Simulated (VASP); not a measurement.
A run of VASP 6.6.1:

Contents of INCAR:

```
PREC = Accurate ; ENCUT = 520
EDIFF = 1E-6 ; ISMEAR = 0
SIGMA = 0.1 ; LREAL = F
LASPH = T ; NELM = 100
ALGO = Normal ; ISIF = 2
LWAVE = F ; LCHARG = F
GGA = PE ; NBANDS = 42
```

The input KPOINTS:

```
regular mesh
0
Gamma
  6 6 4
```

File POSCAR:

```
InW4
1.0
    4.5471524200      0.0000000000      0.0000000000
   -2.2735762100      3.9379495100      0.0000000000
    0.0000000000      0.0000000000      6.0264712400
In W
1 4
Direct
    0.0000000000      0.0000000000      0.0000000000
    0.5000000000      0.0000000000      0.0000000000
    0.0000000000      0.5000000000      0.0000000000
    0.5000000000      0.5000000000      0.0000000000
    0.0000000000      0.0000000000      0.5000000000
```

Potentials or basis: VASP PAW PBE potentials, release 64 (In_d, W_sv).

The run is started by

```sh
$ cat potpaw_PBE.64/In_d/POTCAR potpaw_PBE.64/W_sv/POTCAR > POTCAR
$ mpirun -np 1 vasp_std > vasp.out
```

Hardware: 1 thread of AMD EPYC 7R13, with other jobs on the host.

Problem. Estimate the wall time of this run.

Solution. It took 3.7 min on 1 thread of AMD EPYC 7R13, on a shared host, peak memory 0.28 GiB. Counts: scf iterations 20, k points 21.
